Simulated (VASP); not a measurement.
# K3Ge (Fm-3m) in VASP: settings compared

Aim: see how the results for K3Ge move with the level of theory and the settings. Levels: PBE, PBEsol, PBEsol+D4. Tasks: relaxation of cell and atoms.

Everything below comes from runs of VASP 6.6.1. Logs are shortened: lines on timing, memory, paths and dates and some standing lists are left out, and cuts for length are marked.

**1. The cell of the first run**

The structure is cubic, space group Fm-3m (No. 225). Conventional cell: a = 8.622 Å, b = 8.622 Å, c = 8.622 Å, α = 90.00°, β = 90.00°, γ = 90.00°. Within 4.9 Å of Ge (site symmetry m-3m) lie 14 K at 3.73 to 4.31 Å. K (site symmetry m-3m) has 8 K at 3.73 Å and 6 Ge at 4.31 Å within 4.9 Å. K (site symmetry -43m) has 10 K at 3.73 to 4.31 Å and 4 Ge at 3.73 Å within 4.9 Å.

**2. Relaxation of cell and atoms, PBE**

Input file INCAR:

```
ALGO     = All            # electronic algorithm
EDIFF    = 1E-7           # SCF threshold, eV
EDIFFG   = -0.01          # ionic threshold
ENCUT    = 620            # plane-wave cutoff, eV
GGA      = PE             # functional
GGA_COMPAT= F            
IBRION   = 2              # ionic algorithm
ISEARCH  = 1            
ISIF     = 3              # what is computed and relaxed
ISMEAR   = -1             # smearing method
KPAR     = 4            
LASPH    = T              # aspherical terms in the spheres
LCHARG   = F              # write CHGCAR
LREAL    = F              # projectors in reciprocal space
LWAVE    = F              # write WAVECAR
NELM     = 300            # most SCF steps
NELMIN   = 4            
NSW      = 60             # ionic steps
PREC     = Accurate       # precision mode
SIGMA    = 0.05           # smearing width, eV
```

Input file KPOINTS:

```
k-points
0
Gamma
  6 6 6
```

Input file POSCAR:

```
K3Ge
1.0
    0.0000000000      4.3110110000      4.3110110000
    4.3110110000      0.0000000000      4.3110110000
    4.3110110000      4.3110110000      0.0000000000
Ge K
1 3
Direct
    0.0000000000      0.0000000000      0.0000000000
    0.5000000000      0.5000000000      0.5000000000
    0.7500000000      0.7500000000      0.7500000000
    0.2500000000      0.2500000000      0.2500000000
```

Potentials or basis: VASP PAW PBE potentials, release 64 (Ge_d, K_sv).

Command:

```
$ cat potpaw_PBE.64/Ge_d/POTCAR potpaw_PBE.64/K_sv/POTCAR > POTCAR
$ mpirun -np 4 vasp_std > vasp.out
```

OUTCAR:

```text
EDIFF = 1E-7
   EDIFFG = -0.01
   ENCUT = 620
   GGA = PE
   IBRION = 2
   ISIF = 3
   ISMEAR = -1
   LASPH = T
   LREAL = F
   NELM = 300
   NELMIN = 4
   NSW = 60
   PREC = Accurate

 ion  position               nearest neighbor table
   1  0.000  0.000  0.000-
   2  0.500  0.500  0.500-   4 3.73   4 3.73   4 3.73   3 3.73   3 3.73   3 3.73   4 3.73   3 3.73

   3  0.750  0.750  0.750-   2 3.73   2 3.73   2 3.73   2 3.73
   4  0.250  0.250  0.250-   2 3.73   2 3.73   2 3.73   2 3.73

  LATTYP: Found a face centered cubic cell.
 ALAT       =     8.6220220000

  Lattice vectors:

 A1 = (   0.0000000000,   4.3110110000,   4.3110110000)
 A2 = (   4.3110110000,   0.0000000000,   4.3110110000)
 A3 = (   4.3110110000,   4.3110110000,   0.0000000000)

Analysis of symmetry for initial positions (statically):
=====================================================================
 Subroutine PRICEL returns:
 Original cell was already a primitive cell.

 Routine SETGRP: Setting up the symmetry group for a
 face centered cubic supercell.

 Subroutine GETGRP returns: Found 48 space group operations
 (whereof 48 operations were pure point group operations)
 out of a pool of 48 trial point group operations.

The static configuration has the point symmetry O_h .

Analysis of symmetry for dynamics (positions and initial velocities):
=====================================================================
 Subroutine PRICEL returns:
 Original cell was already a primitive cell.

 Routine SETGRP: Setting up the symmetry group for a
 face centered cubic supercell.

 Subroutine GETGRP returns: Found 48 space group operations
 (whereof 48 operations were pure point group operations)
 out of a pool of 48 trial point group operations.

The dynamic configuration has the point symmetry O_h .

 Subroutine INISYM returns: Found 48 space group operations
 (whereof 48 operations are pure point group operations),
 and found     1 'primitive' translations

----------------------------------------------------------------------------------------

                                     Primitive cell

  volume of cell :     160.2387

  direct lattice vectors                    reciprocal lattice vectors
     0.000000000  4.311011000  4.311011000    -0.115982075  0.115982075  0.115982075
     4.311011000  0.000000000  4.311011000     0.115982075 -0.115982075  0.115982075
     4.311011000  4.311011000  0.000000000     0.115982075  0.115982075 -0.115982075

  length of vectors
     6.096690224  6.096690224  6.096690224     0.200886846  0.200886846  0.200886846

  position of ions in fractional coordinates (direct lattice)
     0.000000000  0.000000000  0.000000000
     0.500000000  0.500000000  0.500000000
     0.750000000  0.750000000  0.750000000
     0.250000000  0.250000000  0.250000000

  ion indices of the primitive-cell ions
   primitive index   ion index
                 1           1
                 2           2
                 3           3
                 4           4

----------------------------------------------------------------------------------------

 KPOINTS: k-points

Automatic generation of k-mesh.
 Grid dimensions read from file:
 generate k-points for:    6    6    6

 Generating k-lattice:

  Cartesian coordinates                     Fractional coordinates (reciprocal lattice)
    -0.019330346  0.019330346  0.019330346     0.166666667  0.000000000  0.000000000
     0.019330346 -0.019330346  0.019330346     0.000000000  0.166666667  0.000000000
     0.019330346  0.019330346 -0.019330346     0.000000000  0.000000000  0.166666667

  Length of vectors
     0.033481141  0.033481141  0.033481141

  Shift w.r.t. Gamma in fractional coordinates (k-lattice)
     0.000000000  0.000000000  0.000000000

 Subroutine IBZKPT returns following result:
 ===========================================

 Found     16 irreducible k-points:

 Following reciprocal coordinates:
            Coordinates               Weight
  0.000000  0.000000  0.000000      1.000000
  0.166667  0.000000  0.000000      8.000000
  0.333333  0.000000  0.000000      8.000000
  0.500000  0.000000  0.000000      4.000000
  0.166667  0.166667  0.000000      6.000000
  0.333333  0.166667  0.000000     24.000000
[... 8 lines left out ...]
 -0.333333  0.333333  0.166667     24.000000
 -0.333333  0.500000  0.166667     12.000000
   k-points           NKPTS =     16   k-points in BZ     NKDIM =     16   number of bands    NBANDS=     24
   number of dos      NEDOS =    301   number of ions     NIONS =      4
   total plane-waves  NPLWV = 125000
   dimension x,y,z NGX =    50 NGY =   50 NGZ =   50
   dimension x,y,z NGXF=   100 NGYF=  100 NGZF=  100
   ions per type =               1   3
   NGX,Y,Z   is equivalent  to a cutoff of  13.63, 13.63, 13.63 a.u.
   NGXF,Y,Z  is equivalent  to a cutoff of  27.27, 27.27, 27.27 a.u.
 SYSTEM =  unknown system
   PREC   = accura    normal or accurate (medium, high low for compatibility)
[... 21 lines left out ...]
   EMIN   =  10.00;   EMAX   =-10.00  energy-range for DOS
   EFERMI =   0.00;   METHOD = LEGACY
   ISMEAR =    -1;   SIGMA  =   0.05  broadening in eV -4-tet -1-fermi 0-gaus
   EFERMI_NEDOS =   21; number of points for ismear=-14 and -15
   IALGO  =     58    algorithm
   IMIX   =      4    mixing-type and parameters
     AMIX     =   0.40;   BMIX     =  1.00
     AMIX_MAG =   1.60;   BMIX_MAG =  1.00
  volume/ion in A,a.u.               =      40.06       270.34
  Fermi-wavevector in a.u.,A,eV,Ry     =   1.039315  1.964020 14.696668  1.080175
  Thomas-Fermi vector in A             =   2.173839
   LORBIT       =      0    0 simple, 1 ext, 2 COOP (PROOUT), +10 PAW based schemes
   GGA     = PE    functional components
   LHFCALC =     F    Hartree Fock is set to
   AEXX    =    0.0000 exact exchange contribution
   IVDW    =     0    specifies the selected vdW correction
   LEPSILON=     F    determine dielectric tensor
   LRPA    =     F    only Hartree local field effects (RPA)
 conjugate gradient relaxation of ions
 non-spin polarized calculation
  energy-cutoff  :      620.00
  volume of cell :      160.24
 maximum number of plane-waves:      5672
 NGX is ok and might be reduce to    50

--------------------------------------- Ionic step        1  -------------------------------------------

 number of electron      40.9999999 magnetization

 Free energy of the ion-electron system (eV)
  ---------------------------------------------------
  ext. energy  EPLUGINS =         0.00000000
  ---------------------------------------------------
  free energy    TOTEN  =        -7.12195453 eV

  energy without entropy =       -7.04667307  energy(sigma->0) =       -7.08431380

------------------------ aborting loop because EDIFF is reached ----------------------------------------

  FORCE on cell =-STRESS in cart. coord.  units (eV):
  Direction    XX          YY          ZZ          XY          YZ          ZX
  --------------------------------------------------------------------------------------
  -------------------------------------------------------------------------------------
  Total        0.0601075      0.0601075      0.0601075     -0.0000000     -0.0000000      0.0000000
  in kB        0.6009961      0.6009961      0.6009961     -0.0000000     -0.0000000      0.0000000
  external PRESSURE =       0.6009961 kB  Pullay stress =       0.0000000 kB

 VOLUME and BASIS-vectors are now :
 -----------------------------------------------------------------------------
  energy-cutoff  :      620.00
  volume of cell :      160.24
      direct lattice vectors                 reciprocal lattice vectors
     0.000000000  4.311011000  4.311011000    -0.115982075  0.115982075  0.115982075
     4.311011000  0.000000000  4.311011000     0.115982075 -0.115982075  0.115982075
     4.311011000  4.311011000  0.000000000     0.115982075  0.115982075 -0.115982075
[... 39 lines left out ...]
 POSITION                                       TOTAL-FORCE (eV/Angst)
 -----------------------------------------------------------------------------------
      4.31414      0.00000      4.31414        -0.000000     -0.000000      0.000000
      4.31414      4.31414      4.31414        -0.000000     -0.000000      0.000000
      6.47120      6.47120      6.47120        -0.000000      0.000000      0.000000
      2.15707      2.15707      2.15707         0.000000      0.000000     -0.000000
 -----------------------------------------------------------------------------------
    total drift:                               -0.000000     -0.000000     -0.000000

  FREE ENERGIE OF THE ION-ELECTRON SYSTEM (eV)
  ---------------------------------------------------
  free  energy   TOTEN  =        -7.1220677181 eV

  energy  without entropy=       -7.0468190519  energy(sigma->0) =       -7.08444339

--------------------------------------- Ionic step        3  -------------------------------------------

 number of electron      40.9999997 magnetization

 Free energy of the ion-electron system (eV)
  ---------------------------------------------------
  ext. energy  EPLUGINS =         0.00000000
  ---------------------------------------------------
  free energy    TOTEN  =        -7.12214274 eV

  energy without entropy =       -7.04693401  energy(sigma->0) =       -7.08453837

 E-fermi :   0.8795     XC(G=0):  -7.3817

 val. band max:        0.8578851069   @ k =   0.5000   0.3333   0.0000
 cond. band min:       0.8804624509   @ k =   0.3333   0.0000   0.0000
 fundamental gap:      0.0225773440
 Fermi energy:         0.8795354256

 k-point     1 :       0.0000    0.0000    0.0000
  band No.  band energies     occupation
      1     -31.0684      2.00000
      2     -30.2543      2.00000
      3     -30.2428      2.00000
      4     -22.7238      2.00000
      5     -22.7238      2.00000
      6     -22.7238      2.00000
[... 16 lines left out ...]
     23       3.3641      0.00000
     24       3.3641      0.00000
[... 425 lines left out ...]
 POSITION                                       TOTAL-FORCE (eV/Angst)
 -----------------------------------------------------------------------------------
      0.00000      0.00000      0.00000        -0.000000      0.000000     -0.000000
      4.31756      4.31756      4.31756        -0.000000      0.000000     -0.000000
      6.47633      6.47633      6.47633         0.000000      0.000000      0.000000
      2.15878      2.15878      2.15878        -0.000000     -0.000000     -0.000000
 -----------------------------------------------------------------------------------
    total drift:                               -0.000000     -0.000000     -0.000000

  FREE ENERGIE OF THE ION-ELECTRON SYSTEM (eV)
  ---------------------------------------------------
  free  energy   TOTEN  =        -7.1221427384 eV

  energy  without entropy=       -7.0469339773  energy(sigma->0) =       -7.08453836

 reached required accuracy - stopping structural energy minimisation
```

Wall time 2.7 min (4 MPI ranks of Intel Xeon Platinum 8259CL at 2.50GHz (Skylake/Cascade Lake), shared host); peak memory 0.44 GiB.

Results:

| Quantity | Value |
| --- | --- |
| Free energy | -7.1221 eV |
| Relaxed volume | 40.24 Å³/atom |
| Relaxed cell | a = 6.106 Å, b = 6.106 Å, c = 6.106 Å, α = 60.00°, β = 60.00°, γ = 60.00° |
| Space group after relaxing (to 0.1 Å) | Fm-3m (No. 225) |
| Energy gained by relaxing | 0.0 meV/atom |
| Ionic steps | 3 |
| Pressure after relaxing | 0.0 GPa |
| Band gap on the k mesh | zero (an odd number of electrons rules out a gap without spin polarisation) |

The path:
| step | energy change (eV) | largest force (eV/Å) | pressure (GPa) | volume (Å³) |
| --- | --- | --- | --- | --- |
| 1 | 0.0000 | 0.0000 | 0.06 | 160.24 |
| 2 | -0.0001 | 0.0000 | 0.04 | 160.59 |
| 3 | -0.0002 | 0.0000 | 0.02 | 160.97 |

Final structure:
```
Ge K
1.0
     0.00000    4.31756    4.31756
     4.31756    0.00000    4.31756
     4.31756    4.31756    0.00000
Ge K
1 3
Direct
  0.00000 0.00000 0.00000
  0.50000 0.50000 0.50000
  0.75000 0.75000 0.75000
  0.25000 0.25000 0.25000
```

**3. Relaxation of cell and atoms, PBEsol**

Input file INCAR:

```
PREC = Accurate
ENCUT = 600
EDIFF = 1E-6
ISMEAR = -1
SIGMA = 0.05
LREAL = False
LASPH = True
NELM = 60
ALGO = Normal
ISIF = 3
LWAVE = False
LCHARG = False
GGA = PS
IBRION = 2
NSW = 60
EDIFFG = -0.01
```

Input file KPOINTS:

```
regular mesh
0
Gamma
  6 6 6
```

POSCAR is that of step 2.

Potentials or basis: VASP PAW PBE potentials, release 64 (Ge_d, K_sv).

Command:

```
$ cat potpaw_PBE.64/Ge_d/POTCAR potpaw_PBE.64/K_sv/POTCAR > POTCAR
$ mpirun -np 1 vasp_std > vasp.out
```

Wall time 8.3 min (1 thread of Intel Xeon Platinum 8175M at 2.50GHz (Skylake/Cascade Lake), shared host); peak memory 0.4 GiB.

The run converged. Its results:

```
Free energy                           : -7.7539 eV
Relaxed volume                        : 37.57 Å³/atom
Relaxed cell                          : a = 5.968 Å, b = 5.968 Å, c = 5.968 Å, α = 60.00°, β = 60.00°, γ = 60.00°
Space group after relaxing (to 0.1 Å) : Fm-3m (No. 225)
Energy gained by relaxing             : 4.6 meV/atom
Ionic steps                           : 4
Pressure after relaxing               : 0.0 GPa
Band gap on the k mesh                : zero (an odd number of electrons rules out a gap without spin polarisation)
```

Step by step:
```
step  energy change (eV)  largest force (eV/Å)  pressure (GPa)  volume (Å³)
   1              0.0000                0.0000           -0.55       160.24
   2             -0.0094                0.0000           -0.39       157.06
   3             -0.0178                0.0000           -0.09       151.72
   4             -0.0182                0.0000           -0.01       150.30
```

Final structure:
```
Ge K
1.0
     0.00000    4.21994    4.21994
     4.21994    0.00000    4.21994
     4.21994    4.21994    0.00000
Ge K
1 3
Direct
  0.00000 0.00000 0.00000
  0.50000 0.50000 0.50000
  0.75000 0.75000 0.75000
  0.25000 0.25000 0.25000
```

Levels at points of the mesh, in eV from the Fermi level:
```tsv
k point	band 18	band 19	band 20	band 21	band 22	band 23	band 24
(0.00, 0.00, 0.00)	-6.94	0.08	0.08	0.08	0.13	2.44	2.44
(0.50, 0.00, 0.00)	-6.74	-1.35	-0.04	-0.04	1.93	3.05	3.05
(0.50, 0.50, 0.00)	-6.71	-1.14	0.01	0.01	1.07	1.68	3.83
```

Caveat: the PAW data sets were made with another functional, which shifts forces and pressure a little.

**4. Relaxation of cell and atoms, PBEsol+D4**

Input file INCAR:

```
ALGO = Normal
EDIFF = 1E-6
EDIFFG = -0.01
ENCUT = 600
GGA = PS
IBRION = 2
ISIF = 3
ISMEAR = -1
IVDW = 13
LASPH = True
LCHARG = False
LREAL = False
LWAVE = False
NELM = 80
NSW = 60
PREC = Accurate
SIGMA = 0.05
```

Input file KPOINTS:

```
k-points
0
Gamma
  6 6 6
```

POSCAR is that of step 3.

Command:

```
$ cat potpaw_PBE.64/Ge_d/POTCAR potpaw_PBE.64/K_sv/POTCAR > POTCAR
$ mpirun -np 1 vasp_std > vasp.out
```

Run time: 8 min. Hardware: 1 thread of Intel Xeon Platinum 8175M at 2.50GHz (Skylake/Cascade Lake), shared host; peak memory 0.4 GiB.

Results (log left out):

```
Free energy                           : -7.9395 eV
Relaxed volume                        : 36.76 Å³/atom
Relaxed cell                          : a = 5.924 Å, b = 5.924 Å, c = 5.924 Å, α = 60.00°, β = 60.00°, γ = 60.00°
Space group after relaxing (to 0.1 Å) : Fm-3m (No. 225)
Energy gained by relaxing             : 8.1 meV/atom
Ionic steps                           : 4
Pressure after relaxing               : 0.0 GPa
Band gap on the k mesh                : zero (an odd number of electrons rules out a gap without spin polarisation)
Dispersion energy per atom            : -0.047 eV
```

Step by step:
```csv
step,energy change (eV),largest force (eV/Å),pressure (GPa),volume (Å³)
1,0.0000,0.0000,-0.73,160.24
2,-0.0168,0.0000,-0.53,156.01
3,-0.0312,0.0000,-0.17,149.69
4,-0.0326,0.0000,0.00,147.02
```

Final structure:
```yaml
crystal:
  lattice:
    - [0.00000, 4.18907, 4.18907]
    - [4.18907, 0.00000, 4.18907]
    - [4.18907, 4.18907, 0.00000]
  atoms:
    - { symbol: Ge, position: [0.00000, 0.00000, 0.00000] }
    - { symbol: K, position: [0.50000, 0.50000, 0.50000] }
    - { symbol: K, position: [0.75000, 0.75000, 0.75000] }
    - { symbol: K, position: [0.25000, 0.25000, 0.25000] }
```

Levels at points of the mesh, in eV from the Fermi level:
```csv
k point,band 19,band 20,band 21,band 22,band 23,band 24
"(0.00, 0.00, 0.00)",0.07,0.07,0.07,0.20,2.43,2.43
"(0.50, 0.00, 0.00)",-1.36,-0.05,-0.05,2.01,3.09,3.09
"(0.50, 0.50, 0.00)",-1.15,0.02,0.02,1.11,1.69,3.89
```

Caveat: the PAW data sets were made with another functional, which shifts forces and pressure a little.

**5. Relaxation of cell and atoms, PBEsol**

Input file INCAR:

```
PREC = Accurate
ENCUT = 600
EDIFF = 1E-6
ISMEAR = -1
SIGMA = 0.05
LREAL = False
LASPH = True
NELM = 60
ALGO = Normal
ISIF = 3
LWAVE = False
LCHARG = False
GGA = PS
IBRION = 2
NSW = 60
EDIFFG = -0.01
```

Input file KPOINTS:

```
regular mesh
0
Gamma
  6 6 6
```

POSCAR is that of step 4.

Command:

```
$ cat potpaw_PBE.64/Ge_d/POTCAR potpaw_PBE.64/K_sv/POTCAR > POTCAR
$ mpirun -np 1 vasp_std > vasp.out
```

Run time: 3.3 min. Hardware: 1 thread of AMD EPYC 9R45 (Zen 5), shared host; peak memory 0.37 GiB.

Results (log left out):

```yaml
Free_energy: -7.7539 eV
Relaxed_volume: 37.57 Å³/atom
Relaxed_cell: a = 5.968 Å, b = 5.968 Å, c = 5.968 Å, α = 60.00°, β = 60.00°, γ = 60.00°
Space_group_after_relaxing_to_0.1_Å: Fm-3m (No. 225)
Energy_gained_by_relaxing: 4.6 meV/atom
Ionic_steps: 4
Pressure_after_relaxing: 0.0 GPa
Band_gap_on_the_k_mesh: zero (an odd number of electrons rules out a gap without spin polarisation)
```

The path:
| step | energy change (eV) | largest force (eV/Å) | pressure (GPa) | volume (Å³) |
| --- | --- | --- | --- | --- |
| 1 | 0.0000 | 0.0000 | -0.55 | 160.24 |
| 2 | -0.0094 | 0.0000 | -0.39 | 157.06 |
| 3 | -0.0178 | 0.0000 | -0.09 | 151.72 |
| 4 | -0.0182 | 0.0000 | -0.01 | 150.30 |

Final structure:
```
Ge K
1.0
     0.00000    4.21994    4.21994
     4.21994    0.00000    4.21994
     4.21994    4.21994    0.00000
Ge K
1 3
Cartesian
  4.2199 0.0000 4.2199
  4.2199 4.2199 4.2199
  6.3299 6.3299 6.3299
  2.1100 2.1100 2.1100
```

Levels at points of the mesh, in eV from the Fermi level:
| k point | band 19 | band 20 | band 21 | band 22 | band 23 | band 24 |
| --- | --- | --- | --- | --- | --- | --- |
| (0.00, 0.00, 0.00) | 0.08 | 0.08 | 0.08 | 0.13 | 2.44 | 2.44 |
| (0.50, 0.00, 0.00) | -1.35 | -0.04 | -0.04 | 1.93 | 3.05 | 3.05 |
| (0.50, 0.50, 0.00) | -1.14 | 0.01 | 0.01 | 1.07 | 1.68 | 3.83 |

Caveat: the PAW data sets were made with another functional, which shifts forces and pressure a little.

**6. Summary**

| level | cutoff (eV) | second try | gap on the mesh (eV) | pressure (GPa) | relaxed volume (Å³/atom) |
| --- | --- | --- | --- | --- | --- |
| PBE | 620 | not_converged | none | 0.0 | 40.24 |
| PBEsol | 600 | - | none | 0.0 | 37.57 |
| PBEsol+D4 | 600 | - | none | 0.0 | 36.76 |

Alike in all rows: task relaxation of cell and atoms; potentials or basis VASP PAW PBE potentials, release 64 (Ge_d, K_sv); no spin polarisation; cell relaxed; k mesh 6 × 6 × 6; smearing fermi-dirac 0.05 eV.

Caveats: the PAW data sets were made with another functional, which shifts forces and pressure a little (at least some runs).

Total energies depend on the potentials used, so only differences within one code and one set of settings carry meaning.

The gap in the log of VASP goes by the Fermi energy; the results here count the filled bands.